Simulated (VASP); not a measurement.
# H12CO5 in VASP: further runs

H12CO5 is run at these levels: PBEsol; tasks: single point.

All numbers are computed with VASP 6.6.1; they aren't measurements. Logs are shortened: lines on timing, memory, paths and dates and some standing lists are left out, and cuts for length are marked.

## (1) The cell of the first run

The cell holds a disordered packing, 18 atoms: a = 5.718 Å, b = 5.718 Å, c = 5.718 Å, α = 90.00°, β = 90.00°, γ = 90.00°.

## (2) Single point, PBEsol

The input, INCAR:

```
SYSTEM = H12CO5
ALGO     = Normal         ! electronic algorithm
EDIFF    = 1E-6           ! SCF threshold, eV
ENCUT    = 520            ! plane-wave cutoff, eV
GGA      = PS             ! functional
GGA_COMPAT= .False.      
ISIF     = 2              ! what is computed and relaxed
ISMEAR   = -1             ! smearing method
LASPH    = .True.         ! aspherical terms in the spheres
LCHARG   = .False.        ! write CHGCAR
LREAL    = .False.        ! projectors in reciprocal space
LWAVE    = .False.        ! write WAVECAR
NBANDS   = 38             ! bands
NELM     = 120            ! most SCF steps
PREC     = Accurate       ! precision mode
SIGMA    = 0.05           ! smearing width, eV
```

The input, KPOINTS:

```
k-points
0
Gamma
  1 1 1
  0 0 0
```

The input, POSCAR:

```
H12CO5
1.0
    5.7184790000      0.0000000000      0.0000000000
    0.0000000000      5.7184790000      0.0000000000
    0.0000000000      0.0000000000      5.7184790000
O H C
5 12 1
Direct
    0.8883830823      0.1564052259      0.5283747654
    0.5143325699      0.0715574893      0.1582064042
   -0.0164379374      0.5228138461      0.1354031378
    0.1708671134      0.9877976294      0.8871939549
    0.4803550035      0.8294688150      0.5541158759
    0.7404591326      0.0675529280      0.5170605680
    0.8866343655      0.2930499526      0.4235741707
    0.6150061931      0.0739532313      0.0227857792
    0.3646074419      0.0565709868      0.0736559494
   -0.0170325011      0.6686568229      0.0333305412
    0.0883976316      0.4194821735      0.0503280680
    0.0532659121      1.0844841784      0.8053889854
    0.2821204729      0.9426807373      0.7641192702
    0.6500155024      0.5611632044      0.7254726300
    0.4730453675      0.8921253361      0.3852422996
    0.4816315667      0.4648438859      0.4764029036
    0.7415258498      0.6203397792      0.4225249406
    0.5893175441      0.6108617344      0.5484675208
```

Potentials or basis: VASP PAW PBE potentials, release 64 (O, H, C).

Run with:

```console
$ cat potpaw_PBE.64/O/POTCAR potpaw_PBE.64/H/POTCAR potpaw_PBE.64/C/POTCAR > POTCAR
$ mpirun -np 1 vasp_gam > vasp.out
```

OUTCAR:

```text
SYSTEM = H12CO5
   EDIFF = 1E-6
   ENCUT = 520
   GGA = PS
   ISIF = 2
   ISMEAR = -1
   LASPH = .True.
   LREAL = .False.
   NELM = 120
   PREC = Accurate

 ion  position               nearest neighbor table
   1  0.888  0.156  0.528-   7 0.98   6 0.99
   2  0.514  0.072  0.158-   8 0.97   9 0.99
   3  0.984  0.523  0.135-  11 0.97  10 1.02
   4  0.171  0.988  0.887-  13 0.98  12 0.99
   5  0.480  0.829  0.554-  15 1.03  18 1.40
   6  0.740  0.068  0.517-   1 0.99
   7  0.887  0.293  0.424-   1 0.98
   8  0.615  0.074  0.023-   2 0.97
   9  0.365  0.057  0.074-   2 0.99
  10  0.983  0.669  0.033-   3 1.02
  11  0.088  0.419  0.050-   3 0.97
  12  0.053  0.084  0.805-   4 0.99
  13  0.282  0.943  0.764-   4 0.98
  14  0.650  0.561  0.725-  18 1.11
  15  0.473  0.892  0.385-   5 1.03
  16  0.482  0.465  0.476-  18 1.12
  17  0.742  0.620  0.423-  18 1.13
  18  0.589  0.611  0.548-  14 1.11  16 1.12  17 1.13   5 1.40

  LATTYP: Found a simple cubic cell.
 ALAT       =     5.7184790000

  Lattice vectors:

 A1 = (   5.7184790000,   0.0000000000,   0.0000000000)
 A2 = (   0.0000000000,   5.7184790000,   0.0000000000)
 A3 = (   0.0000000000,   0.0000000000,   5.7184790000)

Analysis of symmetry for initial positions (statically):
=====================================================================
 Subroutine PRICEL returns:
 Original cell was already a primitive cell.

 Routine SETGRP: Setting up the symmetry group for a
 simple cubic supercell.

 Subroutine GETGRP returns: Found  1 space group operations
 (whereof  1 operations were pure point group operations)
 out of a pool of 48 trial point group operations.

The static configuration has the point symmetry C_1 .

Analysis of symmetry for dynamics (positions and initial velocities):
=====================================================================
 Subroutine PRICEL returns:
 Original cell was already a primitive cell.

 Routine SETGRP: Setting up the symmetry group for a
 simple cubic supercell.

 Subroutine GETGRP returns: Found  1 space group operations
 (whereof  1 operations were pure point group operations)
 out of a pool of 48 trial point group operations.

The dynamic configuration has the point symmetry C_1 .

 Subroutine INISYM returns: Found  1 space group operations
 (whereof  1 operations are pure point group operations),
 and found     1 'primitive' translations

----------------------------------------------------------------------------------------

                                     Primitive cell

  volume of cell :     187.0000

  direct lattice vectors                    reciprocal lattice vectors
     5.718479000  0.000000000  0.000000000     0.174871675  0.000000000  0.000000000
     0.000000000  5.718479000  0.000000000     0.000000000  0.174871675  0.000000000
     0.000000000  0.000000000  5.718479000     0.000000000  0.000000000  0.174871675

  length of vectors
     5.718479000  5.718479000  5.718479000     0.174871675  0.174871675  0.174871675

  position of ions in fractional coordinates (direct lattice)
     0.888383082  0.156405226  0.528374765
     0.514332570  0.071557489  0.158206404
     0.983562063  0.522813846  0.135403138
     0.170867113  0.987797629  0.887193955
     0.480355004  0.829468815  0.554115876
     0.740459133  0.067552928  0.517060568
[... 10 lines left out ...]
     0.741525850  0.620339779  0.422524941
     0.589317544  0.610861734  0.548467521

  ion indices of the primitive-cell ions
   primitive index   ion index
                 1           1
                 2           2
                 3           3
                 4           4
                 5           5
                 6           6
[... 10 lines left out ...]
                17          17
                18          18

----------------------------------------------------------------------------------------

 KPOINTS: k-points

Automatic generation of k-mesh.
 Grid dimensions read from file:
 generate k-points for:    1    1    1

 Generating k-lattice:

[... 41 lines left out ...]
   TEBEG  =    0.0;   TEEND  =   0.0 temperature during run
   PSTRESS=    0.0 pullay stress
   NELECT =      46.0000    total number of electrons
   NUPDOWN=      -1.0000    fix difference up-down
   EMIN   =  10.00;   EMAX   =-10.00  energy-range for DOS
   EFERMI =   0.00;   METHOD = LEGACY
   ISMEAR =    -1;   SIGMA  =   0.05  broadening in eV -4-tet -1-fermi 0-gaus
   EFERMI_NEDOS =   21; number of points for ismear=-14 and -15
   IALGO  =     38    algorithm
   IMIX   =      4    mixing-type and parameters
     AMIX     =   0.40;   BMIX     =  1.00
     AMIX_MAG =   1.60;   BMIX_MAG =  1.00
  volume/ion in A,a.u.               =      10.39        70.11
  Fermi-wavevector in a.u.,A,eV,Ry     =   1.025763  1.938410 14.315903  1.052189
  Thomas-Fermi vector in A             =   2.159620
   LORBIT       =      0    0 simple, 1 ext, 2 COOP (PROOUT), +10 PAW based schemes
   GGA     = PS    functional components
   LHFCALC =     F    Hartree Fock is set to
   AEXX    =    0.0000 exact exchange contribution
   IVDW    =     0    specifies the selected vdW correction
   LEPSILON=     F    determine dielectric tensor
   LRPA    =     F    only Hartree local field effects (RPA)
 non-spin polarized calculation
  energy-cutoff  :      520.00
  volume of cell :      187.00
 maximum number of plane-waves:      2521
 NGX is ok and might be reduce to    42

 number of electron      46.0000003 magnetization

 Free energy of the ion-electron system (eV)
  ---------------------------------------------------
  ext. energy  EPLUGINS =         0.00000000
  ---------------------------------------------------
  free energy    TOTEN  =       -89.52195276 eV

  energy without entropy =      -89.52195276  energy(sigma->0) =      -89.52195276

 E-fermi :  -2.0803     XC(G=0):  -6.7215

 val. band max:       -3.3353372419   @ k =   0.0000   0.0000   0.0000
 cond. band min:       1.0793821673   @ k =   0.0000   0.0000   0.0000
 fundamental gap:      4.4147194092
 Fermi energy:        -2.0803178655

 k-point     1 :       0.0000    0.0000    0.0000
  band No.  band energies     occupation
      1     -22.8501      2.00000
      2     -22.3372      2.00000
      3     -21.9762      2.00000
      4     -21.8647      2.00000
      5     -21.5807      2.00000
      6     -13.4466      2.00000
[... 27 lines left out ...]
     34       7.6737      0.00000
     35       7.7996      0.00000
 [bands above 35 left out]

------------------------ aborting loop because EDIFF is reached ----------------------------------------

  FORCE on cell =-STRESS in cart. coord.  units (eV):
  Direction    XX          YY          ZZ          XY          YZ          ZX
  --------------------------------------------------------------------------------------
  -------------------------------------------------------------------------------------
  Total        2.3621182     -2.2795412     -2.3659813     -1.5859687      2.4064313      0.9287115
  in kB       20.2381408    -19.5306385    -20.2712395    -13.5882523     20.6178064      7.9570080
  external PRESSURE =      -6.5212457 kB  Pullay stress =       0.0000000 kB

 VOLUME and BASIS-vectors are now :
 -----------------------------------------------------------------------------
  energy-cutoff  :      520.00
  volume of cell :      187.00
      direct lattice vectors                 reciprocal lattice vectors
     5.718479000  0.000000000  0.000000000     0.174871675  0.000000000  0.000000000
     0.000000000  5.718479000  0.000000000     0.000000000  0.174871675  0.000000000
     0.000000000  0.000000000  5.718479000     0.000000000  0.000000000  0.174871675

 POSITION                                       TOTAL-FORCE (eV/Angst)
 -----------------------------------------------------------------------------------
      5.08020      0.89440      3.02150         0.262900     -0.000075      0.388646
      2.94120      0.40920      0.90470         0.222799      0.073576      0.500017
      5.62448      2.98970      0.77430        -0.135735      1.202418     -0.983209
      0.97710      5.64870      5.07340        -0.721961      0.195144      0.465915
      2.74690      4.74330      3.16870        -0.765771      1.157411     -0.798223
      4.23430      0.38630      2.95680         0.178334      0.404214     -0.204831
[... 10 lines left out ...]
      4.24040      3.54740      2.41620        -0.207751     -0.089239      0.713906
      3.37000      3.49320      3.13640         1.314970     -0.975982     -0.677291
 -----------------------------------------------------------------------------------
    total drift:                               -0.000901      0.000792     -0.000791

  FREE ENERGIE OF THE ION-ELECTRON SYSTEM (eV)
  ---------------------------------------------------
  free  energy   TOTEN  =       -89.5219527646 eV

  energy  without entropy=      -89.5219527646  energy(sigma->0) =      -89.52195276
```

Run time: 23 s. Hardware: 1 thread of AMD EPYC 7R43 (Zen 3), shared host; peak memory 0.27 GiB.

What came out:

| Quantity | Value |
| --- | --- |
| Free energy | -89.5220 eV |
| Pressure | -0.7 GPa |
| Largest force | 1.772 eV/Å |

Forces in eV/Å, atoms in the order of the input:
```
O    0.263  0.000  0.389
O    0.223  0.074  0.500
O   -0.136  1.202 -0.983
O   -0.722  0.195  0.466
O   -0.766  1.157 -0.798
H    0.178  0.404 -0.205
H   -0.271 -0.363  0.062
H    0.903  0.017 -0.080
H   -1.116 -0.043 -0.098
H    0.188 -1.053  1.020
H    0.155 -0.201 -0.005
H    0.049 -0.099 -0.470
H    0.244 -0.488 -0.732
H   -0.047  0.135 -0.213
H    0.063 -0.160  0.863
H   -0.315  0.287  0.247
H   -0.208 -0.089  0.714
C    1.315 -0.976 -0.677
```

Stress tensor (GPa, compression positive):
```
 2.02 -1.36  0.80
-1.36 -1.95  2.06
 0.80  2.06 -2.03
```

Caveat: the k points lie up to 1.10 Å⁻¹ apart, too coarse for converged energies, forces and pressures; the PAW data sets were made with another functional, which shifts forces and pressure a little.

[end of part 1 of 2]
